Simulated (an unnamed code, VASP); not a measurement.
# Two plane-wave programs on NaCaSeCl

```
CELL_PARAMETERS angstrom
4.21294 0.00000 0.00000
0.00000 4.21294 0.00000
0.00000 0.00000 23.04151
ATOMIC_POSITIONS crystal
Na 0.00000 0.00000 0.00005
Na 0.50000 0.50000 0.12115
Na 0.00000 0.00000 0.24166
Na 0.50000 0.50000 0.36275
Cl 0.50000 0.50000 0.00013
Cl 0.00000 0.00000 0.12098
Cl 0.50000 0.50000 0.24182
Cl 0.00000 0.00000 0.36267
Ca 0.00000 0.00000 0.48865
Ca 0.50000 0.50000 0.61675
Ca 0.00000 0.00000 0.74605
Ca 0.50000 0.50000 0.87415
Se 0.50000 0.50000 0.48809
Se 0.00000 0.00000 0.61693
Se 0.50000 0.50000 0.74587
Se 0.00000 0.00000 0.87471
```

Alike in both runs: functional PBE; k mesh 6 × 6 × 2; occupations gaussian, width 0.03 eV; no spin polarisation.

The unnamed code relaxed the structure, and its values are those at the end. VASP's run is a single point on that final structure, the one shown.

|  | VASP | unnamed code |
| --- | --- | --- |
| version | VASP 6.6.1 | unnamed code |
| potentials or method | VASP PAW PBE potentials, release 64 (Na_pv, Cl, Ca_sv, Se) | scalar-relativistic, plane waves, PAW |
| plane-wave cutoff (eV) | 400 | 420 |
| valence electrons in the cell | 120 | 168 |

```csv
,VASP,unnamed code,unnamed code less VASP
gap on the k mesh at the Fermi level (eV),2.27,2.28,+0.008
least direct gap on the mesh (eV),2.27,2.28,+0.008
rms of the force components (eV/Å),0.005,0.003,-0.0014
```

VASP's potentials hold 120 valence electrons a cell and the unnamed code's 168, so a difference there can come from the potentials and not from the codes.

Run times:

- unnamed code: 34 s of wall time on 4 threads of an Intel Xeon Platinum 8488C (Sapphire Rapids), started by `dft run input.yaml --threads 4 --pin off --max-ram 12288MiB --backend cpu --events-out ev --progress --plain --runs-dir out`.

Each time is that of a single run on a shared host, so it is rough. The unnamed code's time covers its whole relaxation, of 3 steps. The unnamed code was a development build.
